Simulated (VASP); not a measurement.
Input of a VASP 6.6.1 run:

INCAR

```
PREC     = Accurate       # precision mode
ENCUT    = 500            # plane-wave cutoff, eV
EDIFF    = 1E-6           # SCF threshold, eV
ISMEAR   = -1             # smearing method
SIGMA    = 0.1            # smearing width, eV
LREAL    = False          # projectors in reciprocal space
LASPH    = True           # aspherical terms in the spheres
NELM     = 200            # most SCF steps
ALGO     = Normal         # electronic algorithm
ISIF     = 2              # what is computed and relaxed
LWAVE    = False          # write WAVECAR
LCHARG   = True           # write CHGCAR
LNONCOLLINEAR= True           # non-collinear magnetism
MAGMOM   = 0 0 0          # initial moments
LORBIT   = 11             # projections on sites
LSORBIT  = True           # spin-orbit coupling
GGA_COMPAT= False        
LORBMOM  = True         
LMAXMIX  = 4              # l up to which the mixer works
GGA      = RP             # functional
LVHAR    = True         
NBANDS   = 24             # bands
```

KPOINTS

```
regular mesh
0
Gamma
  13 13 13
```

POSCAR

```
Nb
1.0
   -1.6643860557      1.6643860557      1.6643860557
    1.6643860557     -1.6643860557      1.6643860557
    1.6643860557      1.6643860557     -1.6643860557
Nb
1
Direct
    0.0000000000      0.0000000000      0.0000000000
```

Potentials or basis: VASP PAW PBE potentials, release 64 (Nb_sv).

Run with:

```sh
$ cat potpaw_PBE.64/Nb_sv/POTCAR > POTCAR
$ mpirun -np 1 vasp_ncl > vasp.out
```

Q: Predict the net moment.

A: 0.00 μB per cell.

Q: Estimate the pressure.

A: -0.4 GPa.

Moments on the atoms (μB; x, y, z):
```
Nb  0.00 0.00 0.00
```

Caveat: the PAW data sets were made with another functional, which shifts forces and pressure a little.

Time and hardware: the RPBE single point with spin-orbit coupling behind this took 61 s of wall time on one MPI rank of Intel Xeon 8481C. The host was shared with other jobs.
